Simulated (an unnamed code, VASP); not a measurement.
**One calculation of Te2W, two programs**

Contents of INCAR:

```
PREC     = Accurate       # precision mode
ENCUT    = 450            # plane-wave cutoff, eV
EDIFF    = 1E-7           # SCF threshold, eV
ISMEAR   = 0              # smearing method
SIGMA    = 0.05           # smearing width, eV
LREAL    = F              # projectors in reciprocal space
LASPH    = T              # aspherical terms in the spheres
NELM     = 120            # most SCF steps
ALGO     = Normal         # electronic algorithm
ISIF     = 2              # what is computed and relaxed
LWAVE    = F              # write WAVECAR
LCHARG   = F              # write CHGCAR
LDIPOL   = T            
IDIPOL   = 3            
DIPOL    = 0.5 0.5 0.500
GGA      = PE             # functional
IVDW     = 12             # dispersion correction
IBRION   = 2              # ionic algorithm
NSW      = 60             # ionic steps
EDIFFG   = -0.04          # ionic threshold
GGA_COMPAT= F            
NELMIN   = 4            
NELMDL   = -8
```

KPOINTS

```
regular mesh
0
Gamma
  9 9 1
```

File POSCAR:

```
Te2W
1.0
    3.5099070304      0.0000000000      0.0000000000
   -1.7549535152      3.0396686533      0.0000000000
    0.0000000000      0.0000000000     23.6484424919
W Te
1 2
Direct
    0.0000000000      0.0000000000      0.4999999491
    0.3333333333      0.6666666667      0.5771391709
    0.3333333333      0.6666666667      0.4228608291
```

Input for the unnamed code:

```yaml
crystal:
  lattice:
    - [3.5099070304, 0.0, 0.0]
    - [-1.7549535152, 3.0396686533, 0.0]
    - [0.0, 0.0, 23.6484424919]
  atoms:
    - { symbol: W, position: [0.0, 0.0, 0.4999999491] }
    - { symbol: Te, position: [0.3333333333, 0.6666666667, 0.5771391709] }
    - { symbol: Te, position: [0.3333333333, 0.6666666667, 0.4228608291] }
basis:
  ecutwfc: 420
  fft_grid_basis: typed
kpoints:
  mp_grid: { grid: [9, 9, 1] }
hamiltonian:
  xc: pbe
  dispersion: d3bj
scf:
  occupations: { method: gaussian, width: 0.05 }
output:
  forces: true
  eigenvalues: true
efield:
  axis: 3
  dipole_correction: true
  ramp_width: 0.04
relax:
  adjacent_minimum: "off"
  f_tol: 0.04
  max_steps: 40
```

Alike in both runs: task relaxation of the atoms; functional PBE; dispersion D3(BJ); k mesh 9 × 9 × 1; occupations gaussian, width 0.05 eV; no spin polarisation.

|  | VASP | unnamed code |
| --- | --- | --- |
| version | VASP 6.6.1 | unnamed code |
| potentials or method | VASP PAW PBE potentials, release 64 (W_sv, Te) | scalar-relativistic, plane waves, PAW |
| plane-wave cutoff (eV) | 450 | 420 |
| valence electrons in the cell | 26 | 46 |

```tsv
	VASP	unnamed code	unnamed code less VASP
gap on the k mesh at the Fermi level, each at its own relaxed structure (eV)	1.19	1.20	+0.005
```

VASP's potentials hold 26 valence electrons a cell and the unnamed code's 46, so a difference there can come from the potentials and not from the codes.

Spin-orbit coupling is off throughout. Noted on VASP's run: the relaxation stopped at its first step, so nothing moved.

Cost of the runs:

- unnamed code: 16 s of wall time on 1 thread of an Arm Neoverse V1, started by `dft run input.yaml --threads 1 --pin off --max-ram 2211MiB --backend cpu --events-out ev --progress --plain --runs-dir out`.

Each time is that of a single run on a shared host, so it is rough. The unnamed code's time covers its whole relaxation, of 2 steps. The unnamed code was a development build.
